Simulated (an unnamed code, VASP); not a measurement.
# Two plane-wave programs on Ru

```
Ru
1.0
     2.70580    0.00000    0.00000
    -1.35290    2.34329    0.00000
     0.00000    0.00000   22.42285
Ru
4
Direct
  0.33333 0.66667 0.36041
  0.66667 0.33333 0.45183
  0.33333 0.66667 0.54817
  0.66667 0.33333 0.63959
```

Alike in both runs: functional r2SCAN; k mesh 8 × 8 × 1; no spin polarisation.

The unnamed code relaxed the structure, and its values are those at the end. VASP's run is a single point on that final structure, the one shown.

```csv
,VASP,unnamed code
version,VASP 6.6.1,unnamed code
potentials or method,"VASP PAW PBE potentials, release 64 (Ru_sv), cutoff 460 eV","plane waves, PAW"
occupations,"fermi-dirac, width 0.1 eV",fermi-dirac
valence electrons in the cell,64,64
```

VASP gave:

```
rms of the force components (eV/Å) : 0.005
```

**Question.** Estimate the unnamed code's values.

**Answer.** rms of the force components (eV/Å): 0.000.

VASP's potentials were made for PBE, not for r2SCAN.
